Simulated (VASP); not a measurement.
# TiRuN2 (R-3m) in VASP: single point with PBE

Aim: the single point of TiRuN2 with PBE.

All numbers are computed with VASP 6.6.1; they aren't measurements. Logs are shortened: lines on timing, memory, paths and dates and some standing lists are left out, and cuts for length are marked.

### Step 1. The cell of the first run

It takes space group R-3m (No. 166, trigonal). Conventional cell: a = 3.171 Å, b = 3.171 Å, c = 13.264 Å, α = 90.00°, β = 90.00°, γ = 120.00°. Ti (site symmetry -3m) has 6 N at 2.14 Å and 6 Ru at 2.87 Å within 2.9 Å. Within 2.9 Å of Ru (site symmetry -3m) lie 6 N at 2.14 Å and 6 Ti at 2.87 Å. Within 2.9 Å of N (site symmetry 3m) lie 3 Ru at 2.14 Å and 3 Ti at 2.14 Å and 6 N at 2.86 to 2.88 Å.

### Step 2. Single point, PBE

The input, POSCAR:

```
TiRuN2
1.0
    1.5856136512      0.9154544683      4.4212440212
   -1.5856136512      0.9154544683      4.4212440212
    0.0000000000     -1.8309089367      4.4212440212
Ti Ru N
1 1 2
Direct
    0.0000000000      0.0000000000      0.0000000000
    0.5000000000      0.5000000000      0.5000000000
    0.7503554240      0.7503554240      0.7503554240
    0.2496445760      0.2496445760      0.2496445760
```

The input, INCAR.step1:

```
PREC = Accurate
ENCUT = 520
EDIFF = 1E-6
ISMEAR = 0
SIGMA = 0.1
LREAL = False
LASPH = True
NELM = 120
ALGO = Normal
ISIF = 2
LWAVE = False
LCHARG = True
LMAXMIX = 4
GGA = PE
NBANDS = 26
GGA_COMPAT = False
NEDOS = 2001
LORBIT = 11
```

The input, KPOINTS.step1:

```
regular mesh
0
Gamma
  12 12 12
```

The input, INCAR.step2:

```
PREC = Accurate
ENCUT = 520
EDIFF = 1E-6
ISMEAR = -5
SIGMA = 0.1
LREAL = False
LASPH = True
NELM = 120
ALGO = Normal
ISIF = 2
LWAVE = False
LCHARG = False
LMAXMIX = 4
GGA = PE
LORBIT = 11
NBANDS = 26
NEDOS = 1001
ICHARG = 11
GGA_COMPAT = False
```

The input, KPOINTS.step2:

```
regular mesh
0
Gamma
  18 18 18
```

Potentials or basis: VASP PAW PBE potentials, release 64 (Ti_sv, Ru_pv, N).

Command:

```
cat potpaw_PBE.64/Ti_sv/POTCAR potpaw_PBE.64/Ru_pv/POTCAR potpaw_PBE.64/N/POTCAR > POTCAR
cp INCAR.step1 INCAR
cp KPOINTS.step1 KPOINTS
mpirun -np 1 vasp_std > vasp.out
cp INCAR.step2 INCAR
cp KPOINTS.step2 KPOINTS
mpirun -np 1 vasp_std > vasp.out
```

OUTCAR:

```text
PREC = Accurate
   ENCUT = 520
   EDIFF = 1E-6
   ISMEAR = -5
   LREAL = False
   LASPH = True
   NELM = 120
   ISIF = 2
   GGA = PE
   LORBIT = 11
   ICHARG = 11

 ion  position               nearest neighbor table
   1  0.000  0.000  0.000-   3 2.14   4 2.14   3 2.14   3 2.14   4 2.14   4 2.14   2 2.87   2 2.87
                             2 2.87   2 2.87   2 2.87   2 2.87
   2  0.500  0.500  0.500-   4 2.14   3 2.14   4 2.14   4 2.14   3 2.14   3 2.14   1 2.87   1 2.87
                             1 2.87   1 2.87   1 2.87   1 2.87
   3  0.750  0.750  0.750-   2 2.14   2 2.14   2 2.14   1 2.14   1 2.14   1 2.14
   4  0.250  0.250  0.250-   2 2.14   2 2.14   2 2.14   1 2.14   1 2.14   1 2.14

  LATTYP: Found a trigonal (rhomboedric) cell.
 ALAT       =     4.7853553922
 COS(alpha) =     0.7804181932

  Lattice vectors:

 A1 = (   1.5856136512,   0.9154544683,   4.4212440212)
 A2 = (  -1.5856136512,   0.9154544683,   4.4212440212)
 A3 = (   0.0000000000,  -1.8309089367,   4.4212440212)

Analysis of symmetry for initial positions (statically):
=====================================================================
 Subroutine PRICEL returns:
 Original cell was already a primitive cell.

 Routine SETGRP: Setting up the symmetry group for a
 trigonal (rhombohedral) supercell.

 Subroutine GETGRP returns: Found 12 space group operations
 (whereof 12 operations were pure point group operations)
 out of a pool of 12 trial point group operations.

The static configuration has the point symmetry D_3d.

Analysis of symmetry for dynamics (positions and initial velocities):
=====================================================================
 Subroutine PRICEL returns:
 Original cell was already a primitive cell.

 Routine SETGRP: Setting up the symmetry group for a
 trigonal (rhombohedral) supercell.

 Subroutine GETGRP returns: Found 12 space group operations
 (whereof 12 operations were pure point group operations)
 out of a pool of 12 trial point group operations.

The dynamic configuration has the point symmetry D_3d.

 Subroutine INISYM returns: Found 12 space group operations
 (whereof 12 operations are pure point group operations),
 and found     1 'primitive' translations

----------------------------------------------------------------------------------------

                                     Primitive cell

  volume of cell :      38.5061

  direct lattice vectors                    reciprocal lattice vectors
     1.585613651  0.915454468  4.421244021     0.315335328  0.182058936  0.075393562
    -1.585613651  0.915454468  4.421244021    -0.315335328  0.182058936  0.075393562
     0.000000000 -1.830908937  4.421244021     0.000000000 -0.364117872  0.075393562

  length of vectors
     4.785355392  4.785355392  4.785355392     0.371841383  0.371841383  0.371841383

  position of ions in fractional coordinates (direct lattice)
     0.000000000  0.000000000  0.000000000
     0.500000000  0.500000000  0.500000000
     0.750355424  0.750355424  0.750355424
     0.249644576  0.249644576  0.249644576

  ion indices of the primitive-cell ions
   primitive index   ion index
                 1           1
                 2           2
                 3           3
                 4           4

----------------------------------------------------------------------------------------

 KPOINTS: regular mesh

Automatic generation of k-mesh.
 Grid dimensions read from file:
 generate k-points for:   18   18   18

 Generating k-lattice:

  Cartesian coordinates                     Fractional coordinates (reciprocal lattice)
     0.017518629  0.010114385  0.004188531     0.055555556  0.000000000  0.000000000
    -0.017518629  0.010114385  0.004188531     0.000000000  0.055555556  0.000000000
     0.000000000 -0.020228771  0.004188531    -0.000000000 -0.000000000  0.055555556

  Length of vectors
     0.020657855  0.020657855  0.020657855

  Shift w.r.t. Gamma in fractional coordinates (k-lattice)
     0.000000000  0.000000000  0.000000000

 TETIRR: Found   2916 inequivalent tetrahedra from    34992

 Subroutine IBZKPT returns following result:
 ===========================================

 Found    580 irreducible k-points:

 Following reciprocal coordinates:
            Coordinates               Weight
  0.000000  0.000000  0.000000      1.000000
  0.055556 -0.000000  0.000000      6.000000
  0.111111 -0.000000  0.000000      6.000000
  0.166667  0.000000 -0.000000      6.000000
  0.222222  0.000000  0.000000      6.000000
  0.277778  0.000000 -0.000000      6.000000
[... 16 lines left out ...]
 -0.277778  0.055556  0.000000     12.000000
 -0.222222  0.055556  0.000000     12.000000
 [... further k-points ...]
   k-points           NKPTS =    580   k-points in BZ     NKDIM =    580   number of bands    NBANDS=     26
   number of dos      NEDOS =   1001   number of ions     NIONS =      4
   total plane-waves  NPLWV =  46656
   dimension x,y,z NGX =    36 NGY =   36 NGZ =   36
   dimension x,y,z NGXF=    72 NGYF=   72 NGZF=   72
   ions per type =               1   1   2
   NGX,Y,Z   is equivalent  to a cutoff of  12.51, 12.51, 12.51 a.u.
   NGXF,Y,Z  is equivalent  to a cutoff of  25.01, 25.01, 25.01 a.u.
 SYSTEM =  unknown system
   PREC   = accura    normal or accurate (medium, high low for compatibility)
   ISTART =      0    job   : 0-new  1-cont  2-samecut
   ICHARG =     11    charge: 1-file 2-atom 10-const
   ISPIN  =      1    spin polarized calculation?
   LNONCOLLINEAR =      F non collinear calculations
   LSORBIT =      F    spin-orbit coupling
   LASPH  =      T    aspherical Exc in radial PAW
   ENCUT  =  520.0 eV  38.22 Ry    6.18 a.u.   8.90  8.90  8.90*2*pi/ulx,y,z
   NELM   =    120;   NELMIN=  2; NELMDL=  0     # of ELM steps
   EDIFF  = 0.1E-05   stopping-criterion for ELM
   LREAL  =      F    real-space projection
   EDIFFG = 0.1E-04   stopping-criterion for IOM
   NSW    =      0    number of steps for IOM
   IBRION =     -1    ionic relax: 0-MD 1-quasi-New 2-CG
   NFREE  =      0    steps in history (QN), initial steepest desc. (CG)
   ISIF   =      2    stress and relaxation
   ISYM   =      2    0-nonsym 1-usesym 2-fastsym
   POTIM  = 0.5000    time-step for ionic-motion
   TEBEG  =    0.0;   TEEND  =   0.0 temperature during run
   PSTRESS=    0.0 pullay stress
   NELECT =      36.0000    total number of electrons
   NUPDOWN=      -1.0000    fix difference up-down
   EMIN   =  10.00;   EMAX   =-10.00  energy-range for DOS
   EFERMI =   0.00;   METHOD = LEGACY
   ISMEAR =    -5;   SIGMA  =   0.10  broadening in eV -4-tet -1-fermi 0-gaus
   EFERMI_NEDOS =   21; number of points for ismear=-14 and -15
   IALGO  =     38    algorithm
   IMIX   =      4    mixing-type and parameters
     AMIX     =   0.40;   BMIX     =  1.00
     AMIX_MAG =   1.60;   BMIX_MAG =  1.00
  volume/ion in A,a.u.               =       9.63        64.96
  Fermi-wavevector in a.u.,A,eV,Ry     =   1.600783  3.025041 34.865000  2.562505
  Thomas-Fermi vector in A             =   2.697864
   LORBIT       =     11    0 simple, 1 ext, 2 COOP (PROOUT), +10 PAW based schemes
   GGA     = PE    functional components
   LHFCALC =     F    Hartree Fock is set to
   AEXX    =    0.0000 exact exchange contribution
   IVDW    =     0    specifies the selected vdW correction
   LEPSILON=     F    determine dielectric tensor
   LRPA    =     F    only Hartree local field effects (RPA)
 non-spin polarized calculation
 Fermi weights with tetrahedron method with Bloechl corrections
  energy-cutoff  :      520.00
  volume of cell :       38.51
 maximum number of plane-waves:      1056

 number of electron      35.9999998 magnetization

 Free energy of the ion-electron system (eV)
  ---------------------------------------------------
  ext. energy  EPLUGINS =         0.00000000
  ---------------------------------------------------
  free energy    TOTEN  =       -35.91435847 eV

  energy without entropy =      -35.91435847  energy(sigma->0) =      -35.91435847

 E-fermi :  11.6605     XC(G=0): -13.4570

 val. band max:       11.6850924006   @ k =   0.3889   0.1111   0.0556
 cond. band min:      11.5877417974   @ k =   0.2222   0.0556   0.0556
 fundamental gap:     -0.0973506033
 Fermi energy:        11.6605048536

 k-point     1 :       0.0000    0.0000    0.0000
  band No.  band energies     occupation
      1     -46.4148      2.00000
      2     -31.5216      2.00000
      3     -31.3823      2.00000
      4     -31.3823      2.00000
      5     -22.7631      2.00000
      6     -22.5132      2.00000
[... 18 lines left out ...]
     25      17.1447      0.00000
     26      17.4365      0.00000

 k-point     2 :       0.0556   -0.0000    0.0000
  band No.  band energies     occupation
      1     -46.4139      2.00000
      2     -31.5205      2.00000
      3     -31.3878      2.00000
      4     -31.3836      2.00000
      5     -22.7619      2.00000
      6     -22.5224      2.00000
[... 18 lines left out ...]
     25      17.1386      0.00000
     26      17.3764      0.00000

 k-point     3 :       0.1111   -0.0000    0.0000
  band No.  band energies     occupation
      1     -46.4111      2.00000
      2     -31.5172      2.00000
      3     -31.4039      2.00000
      4     -31.3873      2.00000
      5     -22.7586      2.00000
      6     -22.5487      2.00000
[... 18 lines left out ...]
     25      17.2082      0.00000
     26      17.5530      0.00000

 k-point     4 :       0.1667    0.0000   -0.0000
  band No.  band energies     occupation
      1     -46.4068      2.00000
      2     -31.5123      2.00000
      3     -31.4284      2.00000
      4     -31.3930      2.00000
      5     -22.7534      2.00000
      6     -22.5888      2.00000
[... 18 lines left out ...]
     25      16.9639      0.00000
     26      18.2048      0.00000

 k-point     5 :       0.2222    0.0000    0.0000
  band No.  band energies     occupation
      1     -46.4015      2.00000
      2     -31.5062      2.00000
      3     -31.4582      2.00000
      4     -31.4000      2.00000
      5     -22.7472      2.00000
      6     -22.6374      2.00000
[... 18 lines left out ...]
     25      16.6708      0.00000
     26      19.0030      0.00000

 k-point     6 :       0.2778    0.0000   -0.0000
  band No.  band energies     occupation
      1     -46.3958      2.00000
      2     -31.5003      2.00000
      3     -31.4893      2.00000
      4     -31.4074      2.00000
      5     -22.7408      2.00000
      6     -22.6884      2.00000
[... 427 lines left out ...]
 k-point    21 :      -0.3889    0.0556    0.0000
  band No.  band energies     occupation
      1     -46.3843      2.00000
      2     -31.5515      2.00000
      3     -31.4863      2.00000
      4     -31.4257      2.00000
      5     -22.7887      2.00000
      6     -22.7242      2.00000
[... 18 lines left out ...]
     25      15.7336      0.00000
     26      21.1103      0.00000

 k-point    22 :      -0.3333    0.0556    0.0000
  band No.  band energies     occupation
      1     -46.3879      2.00000
      2     -31.5320      2.00000
      3     -31.4904      2.00000
      4     -31.4206      2.00000
      5     -22.7584      2.00000
      6     -22.7276      2.00000
[... 18 lines left out ...]
     25      15.6518      0.00000
     26      20.6793      0.00000

 k-point    23 :      -0.2778    0.0556    0.0000
  band No.  band energies     occupation
      1     -46.3927      2.00000
      2     -31.5061      2.00000
      3     -31.4956      2.00000
      4     -31.4138      2.00000
      5     -22.7373      2.00000
      6     -22.7122      2.00000
[... 18 lines left out ...]
     25      15.9343      0.00000
     26      20.0741      0.00000

 k-point    24 :      -0.2222    0.0556    0.0000
  band No.  band energies     occupation
      1     -46.3981      2.00000
      2     -31.5027      2.00000
      3     -31.4752      2.00000
      4     -31.4060      2.00000
      5     -22.7426      2.00000
      6     -22.6650      2.00000
[... 18 lines left out ...]
     25      16.2642      0.00000
     26      19.3340      0.00000

 [... further k-points ...]

------------------------ aborting loop because EDIFF is reached ----------------------------------------

  FORCE on cell =-STRESS in cart. coord.  units (eV):
  Direction    XX          YY          ZZ          XY          YZ          ZX
  --------------------------------------------------------------------------------------
  -------------------------------------------------------------------------------------
  Total        0.0990498      0.0990498     -0.0344701      0.0000000      0.0000000      0.0000000
  in kB        4.1212999      4.1212999     -1.4342457      0.0000000      0.0000000      0.0000000
  external PRESSURE =       2.2694514 kB  Pullay stress =       0.0000000 kB

 VOLUME and BASIS-vectors are now :
 -----------------------------------------------------------------------------
  energy-cutoff  :      520.00
  volume of cell :       38.51
      direct lattice vectors                 reciprocal lattice vectors
     1.585613651  0.915454468  4.421244021     0.315335328  0.182058936  0.075393562
    -1.585613651  0.915454468  4.421244021    -0.315335328  0.182058936  0.075393562
     0.000000000 -1.830908937  4.421244021     0.000000000 -0.364117872  0.075393562

 POSITION                                       TOTAL-FORCE (eV/Angst)
 -----------------------------------------------------------------------------------
      0.00000      0.00000      0.00000         0.000000      0.000000     -0.000000
      0.00000     -0.00000      6.63187        -0.000000      0.000000     -0.000000
      0.00000     -0.00000      9.95251        -0.000000     -0.000000      0.034008
      0.00000     -0.00000      3.31122        -0.000000      0.000000     -0.034008
 -----------------------------------------------------------------------------------
    total drift:                                0.000000      0.000000      0.000000

  FREE ENERGIE OF THE ION-ELECTRON SYSTEM (eV)
  ---------------------------------------------------
  free  energy   TOTEN  =       -35.9143584727 eV

  energy  without entropy=      -35.9143584727  energy(sigma->0) =      -35.91435847

 total charge

# of ion       s       p       d       tot
------------------------------------------
    1        2.167   6.196   1.900  10.263
    2        0.313   6.295   6.082  12.690
    3        1.238   2.469   0.000   3.707
    4        1.238   2.469   0.000   3.707
--------------------------------------------------
tot          4.957  17.430   7.982  30.368
```

Wall time 15 min (1 thread of Oxide Virtual Turin-like, shared host); peak memory 0.63 GiB.

Results:

- Valence electrons inside the program's atomic spheres: Ti 10.26; Ru 12.69; N 3.71
